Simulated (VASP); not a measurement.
A run of VASP 6.6.1 is set up as follows.

Contents of INCAR:

```
SYSTEM = Hf2TaN4
PREC = Accurate
ENCUT = 600
EDIFF = 1E-6
ISMEAR = 0
SIGMA = 0.1
LREAL = .FALSE.
LASPH = .TRUE.
NELM = 200
ALGO = Normal
ISIF = 2
LWAVE = .FALSE.
LCHARG = .TRUE.
ISPIN = 2
MAGMOM = 0 0 1 0 0 0 0
LORBIT = 11
LMAXMIX = 4
GGA = PE
LELF = .TRUE.
LVHAR = .TRUE.
NBANDS = 38
GGA_COMPAT = .FALSE.
```

Contents of KPOINTS:

```
regular mesh
0
G
  4 6 4
  0 0 0
```

File POSCAR:

```
Hf2TaN4
1.0
    5.2861899638      0.0000000000      0.0000000000
    0.0000000000      3.1898234656      0.0000000000
   -1.6545373923      0.0000000000      5.1859109436
Hf Ta N
2 1 4
Direct
    0.5000000000      0.0000000000      0.5000000000
    0.5000000000      0.5000000000      0.0000000000
    0.0000000000      0.0000000000      0.0000000000
    0.7565564303      0.5000000000      0.7549431003
    0.7367468873      0.0000000000      0.2222182454
    0.2434435697      0.5000000000      0.2450568997
    0.2632531127      0.0000000000      0.7777817546
```

Potentials or basis: VASP PAW PBE potentials, release 64 (Hf_pv, Ta_pv, N).

The run is started by

```console
$ cat potpaw_PBE.64/Hf_pv/POTCAR potpaw_PBE.64/Ta_pv/POTCAR potpaw_PBE.64/N/POTCAR > POTCAR
$ mpirun -np 1 vasp_std > vasp.out
```

Predict the largest force.

0.206 eV/Å.

Estimate the net moment.

0.00 μB per cell.

What does it give for the pressure?

-0.8 GPa.

Stress tensor (GPa, compression positive):
```
 0.12  0.00  0.47
 0.00 -1.81  0.00
 0.47  0.00 -0.67
```

Cost: the PBE single point behind this (7 atoms in its input) took 10 min of wall time on one MPI rank of Intel Xeon 8259CL. The host was shared, so the time is rough.
